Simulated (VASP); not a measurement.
MnI3:

```
Mn I
1.0
     5.74930    0.00000    0.00000
     0.00000    5.74930    0.00000
     0.00000    0.00000    5.74930
Mn I
1 3
Direct
  0.00000 0.00000 0.00000
  0.50000 0.00000 0.00000
  0.00000 0.00000 0.50000
  0.00000 0.50000 0.00000
```

Base run:

* Program: VASP 6.6.1
* Functional: PBE
* Potentials or basis: VASP PAW PBE potentials, release 64 (Mn_pv, I)
* Cutoff: 500 eV
* k mesh: 4 × 4 × 4
* Occupations: gaussian, width 0.05 eV
* Spin: collinear spin, ferromagnetic start
* Starting moments: [5.04, 0.0, 0.0, 0.0] μB
* Hubbard terms: Mn d U = 3.9 eV

Its results: pressure -0.1 GPa; net moment 4.38 μB per cell; site moments Mn +4.53; I -0.10 μB.

**Question.** The run is repeated on the same cell with these changes: k mesh from 4 × 4 × 4 to 3 × 3 × 3; moments at the start from [5.04, 0.0, 0.0, 0.0] to [0.5, 0.0, 0.0, 0.0]. What comes out?

**Answer.** Pressure -0.1 GPa; net moment 4.00 μB per cell; site moments Mn +4.54; I -0.18 μB.

Caveats: some runs use coarse meshes.

Of two timed runs behind this (PBE+U single point; inputs of 4 atoms), the shorter needed 71 s of wall time and the longer 2.6 min, on one MPI rank of Intel Xeon 8259CL. Launch command: `mpirun -np 1 vasp_std > vasp.out`. The hosts were shared with other jobs.
